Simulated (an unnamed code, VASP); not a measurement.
**Two plane-wave programs on Ir**

INCAR

```
ALGO = Normal ; EDIFF = 1E-6
ENCUT = 560 ; GGA_COMPAT = F
ISIF = 2 ; ISMEAR = 0
LASPH = T ; LCHARG = F
LREAL = F ; LWAVE = F
NBANDS = 14 ; NELM = 120
PREC = Accurate ; SIGMA = 0.15
```

The input KPOINTS:

```
k-points
0
Gamma
  20 20 20
```

The input POSCAR:

```
Ir
1.0
   -0.0523986665      1.8530073892      1.8530073892
    1.8530073892     -0.0523986665      1.8530073892
    1.9054060557      1.9054060557     -0.1047973331
Ir
1
Direct
    0.0000000000      0.0000000000      0.0000000000
```

Input for the unnamed code:

```yaml
crystal:
  lattice:
    - [-0.0523986665, 1.8530073892, 1.8530073892]
    - [1.8530073892, -0.0523986665, 1.8530073892]
    - [1.9054060557, 1.9054060557, -0.1047973331]
  atoms:
    - { symbol: Ir, position: [0.0, 0.0, 0.0] }
basis:
  ecutwfc: 420
kpoints:
  mp_grid: { grid: [20, 20, 20] }
hamiltonian:
  xc: lda
  pseudopotentials: { kind: paw, paw: { folder: soft_1 } }
scf:
  occupations: { method: gaussian, width: 0.15 }
output:
  forces: true
  stress: true
  eigenvalues: true
```

Change from the starting cell: engineering shear strain xz -0.0550, engineering shear strain yz -0.0550.

Alike in both runs: task single point; functional LDA; k mesh 20 × 20 × 20; occupations gaussian, width 0.15 eV; no spin polarisation.

```csv
,VASP,unnamed code
version,VASP 6.6.1,unnamed code
potentials or method,"VASP PAW LDA potentials, release 64 (Ir_sv_GW)","scalar-relativistic, plane waves, PAW"
plane-wave cutoff (eV),560,420
valence electrons in the cell,17,17
```

VASP gave:

| Quantity | Value |
| --- | --- |
| gap on the k mesh at the Fermi level (eV) | none |
| pressure (GPa) | 3.0 |
| traceless stress, the component that is largest in VASP (GPa) | 16.37 |

Which values does the unnamed code return?

gap on the k mesh at the Fermi level (eV): none; pressure (GPa): 3.3; traceless stress, the component that is largest in VASP (GPa): 16.32.

The unnamed code warns that its potentials were made for another functional, while VASP's fit it. LDA's correlation is that of Perdew and Zunger in VASP and of Perdew and Wang (1992) in the unnamed code. A gap of «none» marks a metal or a gap that the smearing closes.

Neither program's run includes spin-orbit coupling.

Cost of the runs:

|  | unnamed code | VASP |
| --- | --- | --- |
| wall time | 11 s | not given |
| run on | 1 thread | 1 core |
| processor | Intel Xeon 6975P-C (Granite Rapids) | Intel Xeon 6975P-C (Granite Rapids) |
| launch command | `dft run input.yaml --threads 1 --pin off --max-ram 2048MiB --backend cpu --events-out ev --progress --plain --runs-dir out` | `mpirun -np 1 vasp_std > vasp.out` |

Each run was timed once on a host shared with other jobs, which can slow it. A time includes anything else that the run computed. The unnamed code was a development build.
